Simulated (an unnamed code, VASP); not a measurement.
Two plane-wave programs on InC2

File INCAR:

```
ALGO = Normal
EDIFF = 1E-6
ENCUT = 520
GGA = PE
ISIF = 2
ISMEAR = 0
ISPIN = 2
LASPH = True
LCHARG = False
LORBIT = 11
LREAL = False
LWAVE = False
MAGMOM = 0 0 0 0 1 1 1 1 1 1 1 1
NBANDS = 58
NELM = 150
PREC = Accurate
SIGMA = 0.1
```

The input KPOINTS:

```
k-points
0
Gamma
  4 4 4
```

File POSCAR:

```
InC2
1.0
    5.1120217100      0.0000000000      0.0000000000
    0.0000000000      5.1120217100      0.0000000000
    0.0000000000      0.0000000000      5.1120217100
In C
4 8
Direct
    0.0000000000      0.0000000000      0.0000000000
    0.5000000000      0.0000000000      0.5000000000
    0.5000000000      0.5000000000      0.0000000000
    0.0000000000      0.5000000000      0.5000000000
    0.6190059900      0.8809940100      0.1190059900
    0.8809940100      0.1190059900      0.6190059900
    0.1190059900      0.6190059900      0.8809940100
    0.3809940100      0.3809940100      0.3809940100
    0.6190059900      0.6190059900      0.6190059900
    0.8809940100      0.3809940100      0.1190059900
    0.1190059900      0.8809940100      0.3809940100
    0.3809940100      0.1190059900      0.8809940100
```

Input for the unnamed code:

```yaml
crystal:
  lattice:
    - [5.11202171, 0.0, 0.0]
    - [0.0, 5.11202171, 0.0]
    - [0.0, 0.0, 5.11202171]
  atoms:
    - { symbol: In, position: [0.0, 0.0, 0.0] }
    - { symbol: In, position: [0.5, 0.0, 0.5] }
    - { symbol: In, position: [0.5, 0.5, 0.0] }
    - { symbol: In, position: [0.0, 0.5, 0.5] }
    - { symbol: C, position: [0.61900599, 0.88099401, 0.11900599], spin: 1.0 }
    - { symbol: C, position: [0.88099401, 0.11900599, 0.61900599], spin: 1.0 }
    - { symbol: C, position: [0.11900599, 0.61900599, 0.88099401], spin: 1.0 }
    - { symbol: C, position: [0.38099401, 0.38099401, 0.38099401], spin: 1.0 }
    - { symbol: C, position: [0.61900599, 0.61900599, 0.61900599], spin: 1.0 }
    - { symbol: C, position: [0.88099401, 0.38099401, 0.11900599], spin: 1.0 }
    - { symbol: C, position: [0.11900599, 0.88099401, 0.38099401], spin: 1.0 }
    - { symbol: C, position: [0.38099401, 0.11900599, 0.88099401], spin: 1.0 }
basis:
  ecutwfc: 420
kpoints:
  mp_grid: { grid: [4, 4, 4] }
hamiltonian:
  xc: pbe
scf:
  occupations: { method: gaussian, width: 0.1 }
  lower_state_search: "off"
output:
  forces: true
  stress: true
  eigenvalues: true
  populations: true
magnetization:
  spin_polarized: true
```

Alike in both runs: task single point; functional PBE; k mesh 4 × 4 × 4; occupations gaussian, width 0.1 eV; collinear spin.

```csv
,VASP,unnamed code
version,VASP 6.6.1,unnamed code
potentials or method,"VASP PAW PBE potentials, release 64 (In_d, C)","scalar-relativistic, plane waves, PAW"
plane-wave cutoff (eV),520,420
valence electrons in the cell,84,84
```

|  | VASP | unnamed code | unnamed code less VASP |
| --- | --- | --- | --- |
| gap on the k mesh at the Fermi level (eV) | none | none | - |
| pressure (GPa) | 27.3 | 27.2 | -0.06 |
| rms of the force components (eV/Å) | 1.780 | 1.782 | +0.0016 |
| net moment per atom (μB) | 0.00 | 0.00 | 0.000 |

Atom by atom the forces differ by 0.002 eV/Å (rms over components). A gap of «none» marks a metal or a gap that the smearing closes. The unnamed code's warnings: seeded moment not kept.

How long it took:

|  | unnamed code | VASP |
| --- | --- | --- |
| wall time | 22 s | not given |
| run on | 1 thread | 1 core |
| processor | Arm Neoverse V2 | Intel Xeon 6975P-C (Granite Rapids) |
| launch command | `dft run input.yaml --threads 1 --pin off --max-ram 2560MiB --backend cpu --events-out ev --progress --plain --runs-dir out` | `mpirun -np 1 vasp_std > vasp.out` |

Each time is that of a single run on a host shared with other jobs, which can slow it. A time includes anything else that the run computed. The unnamed code was a development build.
